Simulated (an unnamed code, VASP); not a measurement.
**BaZrO3 in VASP and in the unnamed code**

```
Ba Zr O
1.0
     4.20486    0.00000    0.00000
     0.00000    4.20486    0.00000
     0.00000    0.00000    4.20486
Ba Zr O
1 1 3
Direct
  0.00000 0.00000 0.00000
  0.50000 0.50000 0.50000
  0.50000 0.00000 0.50000
  0.50000 0.50000 0.00000
  0.00000 0.50000 0.50000
```

Alike in both runs: functional r2SCAN; k mesh 8 × 8 × 8; occupations gaussian, width 0.02 eV; no spin polarisation.

The unnamed code relaxed the structure, and its values are those at the end. VASP's run is a single point on that final structure, the one shown.

```csv
,VASP,unnamed code
version,VASP 6.6.1,unnamed code
potentials or method,"VASP PAW PBE potentials, release 64 (Ba_sv, Zr_sv, O)","scalar-relativistic, plane waves, PAW"
plane-wave cutoff (eV),660,600
valence electrons in the cell,40,40
```

|  | VASP | unnamed code | unnamed code less VASP |
| --- | --- | --- | --- |
| gap on the k mesh at the Fermi level (eV) | 3.68 | 3.74 | +0.054 |
| least direct gap on the mesh (eV) | 3.94 | 3.96 | +0.021 |
| pressure (GPa) | 0.8 | 0.0 | -0.85 |

VASP's potentials were made for PBE, not for r2SCAN. The functional is the same, so the differences come from potentials, cutoffs and numerics.

Spin-orbit coupling is off throughout.

How long it took:

- unnamed code: 16 s of wall time on 4 threads of an Intel Xeon Platinum 8259CL (Skylake/Cascade Lake), started by `dft run input.yaml --threads 4 --pin off --max-ram 10240MiB --backend cpu --events-out ev --progress --plain --runs-dir out`.

Each run was timed once on a shared host, so it is rough. The unnamed code's time covers its whole relaxation, of 4 steps. The unnamed code was a development build. These times show the scale of the cost.
